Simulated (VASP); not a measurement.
# Co (I4_1/amd) in VASP: single point with LDA

Aim: the single point of Co with LDA.

Program: VASP 6.6.1. These are calculated values, not measurements. Logs are shortened: lines on timing, memory, paths and dates and some standing lists are left out, and cuts for length are marked.

### Step 1. The cell of the first run

The structure is tetragonal, space group I4_1/amd (No. 141). The conventional cell has a = 4.324 Å, b = 4.324 Å, c = 2.315 Å, α = 90.00°, β = 90.00°, γ = 90.00°. Co (site symmetry -4m2) has 10 Co at 2.24 to 2.77 Å within 3.0 Å.

### Step 2. Single point, LDA, collinear spin, ferromagnetic start

File INCAR:

```
PREC = Accurate ; ENCUT = 520
EDIFF = 1E-7 ; ISMEAR = -1
SIGMA = 0.08 ; LREAL = False
LASPH = True ; NELM = 150
ALGO = Normal ; ISIF = 2
LWAVE = False ; LCHARG = False
ISPIN = 2 ; MAGMOM = 1.7 1.7
LORBIT = 11 ; LMAXMIX = 4
GGA = CA ; NBANDS = 20
```

File KPOINTS:

```
Automatic mesh
0
Gamma
  19 19 19
```

File POSCAR:

```
Co
1.0
   -2.1618708545      2.1618708545      1.1572752375
    2.1618708545     -2.1618708545      1.1572752375
    2.1618708545      2.1618708545     -1.1572752375
Co
2
Direct
   -0.3750000000     -0.1250000000     -0.2500000000
    0.3750000000      0.1250000000      0.2500000000
```

Potentials or basis: VASP PAW LDA potentials, release 64 (Co).

Started as:

```console
$ cat potpaw_LDA.64/Co/POTCAR > POTCAR
$ mpirun -np 1 vasp_std > vasp.out
```

OUTCAR:

```text
PREC = Accurate
   ENCUT = 520
   EDIFF = 1E-7
   ISMEAR = -1
   LREAL = False
   LASPH = True
   NELM = 150
   ISIF = 2
   ISPIN = 2
   LORBIT = 11
   GGA = CA

 ion  position               nearest neighbor table
   1  0.625  0.875  0.750-   2 2.24   2 2.24   2 2.24   2 2.24   2 2.77   2 2.77   2 2.77   2 2.77

   2  0.375  0.125  0.250-   1 2.24   1 2.24   1 2.24   1 2.24   1 2.77   1 2.77   1 2.77   1 2.77

  LATTYP: Found a body centered tetragonal cell.
 ALAT       =     4.3237417090
 C/A-ratio  =     0.5353119198

  Lattice vectors:

 A1 = (  -2.1618708545,   2.1618708545,   1.1572752375)
 A2 = (   2.1618708545,  -2.1618708545,   1.1572752375)
 A3 = (   2.1618708545,   2.1618708545,  -1.1572752375)

Analysis of symmetry for initial positions (statically):
=====================================================================
 Subroutine PRICEL returns:
 Original cell was already a primitive cell.

 Routine SETGRP: Setting up the symmetry group for a
 body centered tetragonal supercell.

 Subroutine GETGRP returns: Found 16 space group operations
 (whereof  4 operations were pure point group operations)
 out of a pool of 16 trial point group operations.

The static configuration has the point symmetry C_2h.
 The point group associated with its full space group is D_4h.

Analysis of symmetry for dynamics (positions and initial velocities):
=====================================================================
 Subroutine PRICEL returns:
 Original cell was already a primitive cell.

 Routine SETGRP: Setting up the symmetry group for a
 body centered tetragonal supercell.

 Subroutine GETGRP returns: Found 16 space group operations
 (whereof  4 operations were pure point group operations)
 out of a pool of 16 trial point group operations.

The dynamic configuration has the point symmetry C_2h.
 The point group associated with its full space group is D_4h.

Analysis of structural, dynamic, and magnetic symmetry:
=====================================================================
 Subroutine PRICEL returns:
 Original cell was already a primitive cell.

 Routine SETGRP: Setting up the symmetry group for a
 body centered tetragonal supercell.

 Subroutine GETGRP returns: Found 16 space group operations
 (whereof  4 operations were pure point group operations)
 out of a pool of 16 trial point group operations.

The overall configuration has the point symmetry C_2h.
 The point group associated with its full space group is D_4h.

 Subroutine INISYM returns: Found 16 space group operations
[... 117 lines left out ...]
     AMIX_MAG =   1.60;   BMIX_MAG =  1.00
  volume/ion in A,a.u.               =      10.82        73.00
  Fermi-wavevector in a.u.,A,eV,Ry     =   1.539738  2.909684 32.256617  2.370794
  Thomas-Fermi vector in A             =   2.645924
   LORBIT       =     11    0 simple, 1 ext, 2 COOP (PROOUT), +10 PAW based schemes
   GGA     = CA    functional components
   LHFCALC =     F    Hartree Fock is set to
   AEXX    =    0.0000 exact exchange contribution
   IVDW    =     0    specifies the selected vdW correction
   LEPSILON=     F    determine dielectric tensor
   LRPA    =     F    only Hartree local field effects (RPA)
 spin polarized calculation
  energy-cutoff  :      520.00
  volume of cell :       21.63
 maximum number of plane-waves:       604
   NGX = 13   NGY = 13   NGZ = 13

 number of electron      18.0000007 magnetization       3.0051696

 Free energy of the ion-electron system (eV)
  ---------------------------------------------------
  ext. energy  EPLUGINS =         0.00000000
  ---------------------------------------------------
  free energy    TOTEN  =       -15.05471930 eV

  energy without entropy =      -14.98072966  energy(sigma->0) =      -15.01772448

 E-fermi :  10.1894     XC(G=0): -13.6882

 val. band max:       10.1889179502   @ k =  -0.4737   0.4737   0.2632
 cond. band min:      10.1899642669   @ k =  -0.3158  -0.4211   0.1053
 fundamental gap:      0.0010463167
 Fermi energy:        10.1894251176

 spin component 1

 k-point     1 :       0.0000    0.0000    0.0000
  band No.  band energies     occupation
      1       1.1026      1.00000
      2       4.7414      1.00000
      3       5.9093      1.00000
      4       6.2342      1.00000
      5       6.6702      1.00000
      6       8.8419      1.00000
[... 541 lines left out ...]
     19      31.7490      0.00000
     20      34.6670      0.00000

 [... further k-points ...]

 spin component 2

 k-point     1 :       0.0000    0.0000    0.0000
  band No.  band energies     occupation
      1       1.3405      1.00000
      2       5.7962      1.00000
      3       7.0210      1.00000
      4       7.3536      1.00000
      5       7.8947      1.00000
      6      10.3486      0.12028
[... 541 lines left out ...]
     19      32.2285      0.00000
     20      35.0270      0.00000

 [... further k-points ...]

------------------------ aborting loop because EDIFF is reached ----------------------------------------

  FORCE on cell =-STRESS in cart. coord.  units (eV):
  Direction    XX          YY          ZZ          XY          YZ          ZX
  --------------------------------------------------------------------------------------
  -------------------------------------------------------------------------------------
  Total        0.2781699      0.2781699      0.4621537      0.0000000      0.0000000      0.0000000
  in kB       20.5998738     20.5998738     34.2248000      0.0000000      0.0000000      0.0000000
  external PRESSURE =      25.1415159 kB  Pullay stress =       0.0000000 kB

 VOLUME and BASIS-vectors are now :
 -----------------------------------------------------------------------------
  energy-cutoff  :      520.00
  volume of cell :       21.63
      direct lattice vectors                 reciprocal lattice vectors
    -2.161870855  2.161870855  1.157275237     0.000000000  0.231281160  0.432049338
     2.161870855 -2.161870855  1.157275237     0.231281160  0.000000000  0.432049338
     2.161870855  2.161870855 -1.157275237     0.231281160  0.231281160  0.000000000

 POSITION                                       TOTAL-FORCE (eV/Angst)
 -----------------------------------------------------------------------------------
      2.16187      1.08094      0.86796         0.000000      0.000000      0.000000
      0.00000      1.08094      0.28932        -0.000000     -0.000000     -0.000000
 -----------------------------------------------------------------------------------
    total drift:                               -0.000000      0.000000      0.000000

  FREE ENERGIE OF THE ION-ELECTRON SYSTEM (eV)
  ---------------------------------------------------
  free  energy   TOTEN  =       -15.0547192998 eV

  energy  without entropy=      -14.9807296556  energy(sigma->0) =      -15.01772448

 total charge

# of ion       s       p       d       tot
------------------------------------------
    1        0.529   0.519   7.368   8.416
    2        0.529   0.519   7.368   8.416
--------------------------------------------------
tot          1.058   1.037  14.736  16.831

 magnetization (x)

# of ion       s       p       d       tot
------------------------------------------
    1       -0.003  -0.009   1.500   1.488
    2       -0.003  -0.009   1.500   1.488
--------------------------------------------------
tot         -0.006  -0.017   3.000   2.977
```

OSZICAR:

```text
N       E                     dE             d eps       ncg     rms          rms(c)
DAV:   1     0.848026294723E+02    0.84803E+02   -0.77978E+03 46472   0.119E+03
DAV:   2    -0.121263987001E+02   -0.96929E+02   -0.87296E+02 44476   0.219E+02
DAV:   3    -0.168475981394E+02   -0.47212E+01   -0.44915E+01 49372   0.579E+01
DAV:   4    -0.169199201934E+02   -0.72322E-01   -0.72255E-01 54120   0.638E+00
DAV:   5    -0.169220142334E+02   -0.20940E-02   -0.20939E-02 52560   0.103E+00    0.144E+01
DAV:   6    -0.154133711072E+02    0.15086E+01   -0.66302E+00 50708   0.517E+01    0.674E+00
DAV:   7    -0.150872261723E+02    0.32614E+00   -0.10120E+00 51460   0.189E+01    0.359E+00
DAV:   8    -0.150654530124E+02    0.21773E-01   -0.12084E-02 65276   0.983E-01    0.199E+00
DAV:   9    -0.150553674560E+02    0.10086E-01   -0.25120E-03 71068   0.667E-01    0.526E-01
DAV:  10    -0.150547740585E+02    0.59340E-03   -0.43502E-04 58812   0.252E-01    0.161E-01
DAV:  11    -0.150547124836E+02    0.61575E-04   -0.32176E-05 53068   0.784E-02    0.441E-02
DAV:  12    -0.150547193423E+02   -0.68587E-05   -0.70696E-06 60128   0.372E-02    0.183E-02
DAV:  13    -0.150547192998E+02    0.42544E-07   -0.45765E-07 56004   0.891E-03
   1 F= -.15054719E+02 E0= -.15017724E+02  d E =-.739896E-01  mag=     3.0043
```

Run time: 8.1 min. Hardware: 1 thread of AMD EPYC (Zen 3), shared host; peak memory 0.37 GiB.

Results:

| Property | Result |
| --- | --- |
| Free energy | -15.0547 eV |
| Pressure | 2.5 GPa |
| Net moment | 3.01 μB per cell |
| Site moments | Co +1.49 μB |
| Valence electrons inside the program's atomic spheres | Co 8.42 |

Stress tensor (GPa, compression positive):
```
2.06 0.00 0.00
0.00 2.06 0.00
0.00 0.00 3.42
```
